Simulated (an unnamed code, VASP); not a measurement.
**TaN: VASP beside the unnamed code**

INCAR

```
SYSTEM = TaN
  PREC = Accurate
  ENCUT = 520
  EDIFF = 1E-6
  ISMEAR = 0
  SIGMA = 0.15
  LREAL = .False.
  LASPH = .True.
  NELM = 100
  ALGO = Normal
  ISIF = 2
  LWAVE = .False.
  LCHARG = .False.
  GGA = PS
  NBANDS = 24
```

Contents of KPOINTS:

```
Automatic mesh
0
Gamma
  15 15 8
  0 0 0
```

POSCAR

```
TaN
1.0
    2.8120395214      0.0000000000      0.0000000000
   -1.4060197607      2.4352976620      0.0000000000
    0.0000000000      0.0000000000      5.8600190937
Ta N
2 2
Direct
   -0.0163714235      0.0000000000      0.0000000000
    0.0163714235      0.0000000000      0.5000000000
    0.3333333333      0.6666666667      0.2500000000
    0.6666666667      0.3333333333      0.7500000000
```

Input for the unnamed code:

```yaml
crystal:
  lattice:
    - [2.8120395214, 0.0, 0.0]
    - [-1.4060197607, 2.435297662, 0.0]
    - [0.0, 0.0, 5.8600190937]
  atoms:
    - { symbol: Ta, position: [-0.0163714235, 0.0, 0.0] }
    - { symbol: Ta, position: [0.0163714235, 0.0, 0.5] }
    - { symbol: "N", position: [0.3333333333, 0.6666666667, 0.25] }
    - { symbol: "N", position: [0.6666666667, 0.3333333333, 0.75] }
basis:
  ecutwfc: 520.0
kpoints:
  mp_grid: { grid: [15, 15, 8] }
hamiltonian:
  xc: pbesol
  pseudopotentials: { kind: paw, paw: { folder: soft_1 } }
scf:
  occupations: { method: gaussian, width: 0.15 }
output:
  forces: true
  stress: true
  eigenvalues: true
```

Change from the starting cell: mode 4 frozen in at -0.047 Å, equal normal strain along x and y -0.0267.

Alike in both runs: task single point; functional PBEsol; k mesh 15 × 15 × 8; occupations gaussian, width 0.15 eV; no spin polarisation.

|  | VASP | unnamed code |
| --- | --- | --- |
| version | VASP 6.6.1 | unnamed code |
| potentials or method | VASP PAW PBE potentials, release 64 (Ta_pv, N) | scalar-relativistic, plane waves, PAW |
| plane-wave cutoff (eV) | 520 | 520 |
| valence electrons in the cell | 32 | 36 |

```tsv
	VASP	unnamed code	unnamed code less VASP
gap on the k mesh at the Fermi level (eV)	none	none	-
pressure (GPa)	22.3	21.0	-1.33
traceless stress, the component that is largest in VASP (GPa)	-10.59	-10.72	-0.129
rms of the force components (eV/Å)	0.322	0.320	-0.0019
```

VASP's potentials were made for PBE, not for PBEsol, and the unnamed code warns of the same on its side. Atom by atom the forces differ by 0.002 eV/Å (rms over components). A gap of «none» marks a metal or a gap that the smearing closes. The functional is the same, so the differences come from potentials, cutoffs and numerics. VASP's potentials hold 32 valence electrons a cell and the unnamed code's 36, so a difference there can come from the potentials and not from the codes.

Spin-orbit coupling is off throughout.

How long it took:

- unnamed code: 29 s of wall time on 2 threads of an Arm Neoverse N1, started by `dft run input.yaml --threads 2 --pin off --max-ram 4096MiB --backend cpu --events-out ev --progress --plain --runs-dir out`.

Each run was timed once on a host shared with other jobs, which can slow it. A run may also have computed things that aren't shown. The unnamed code was a development build.
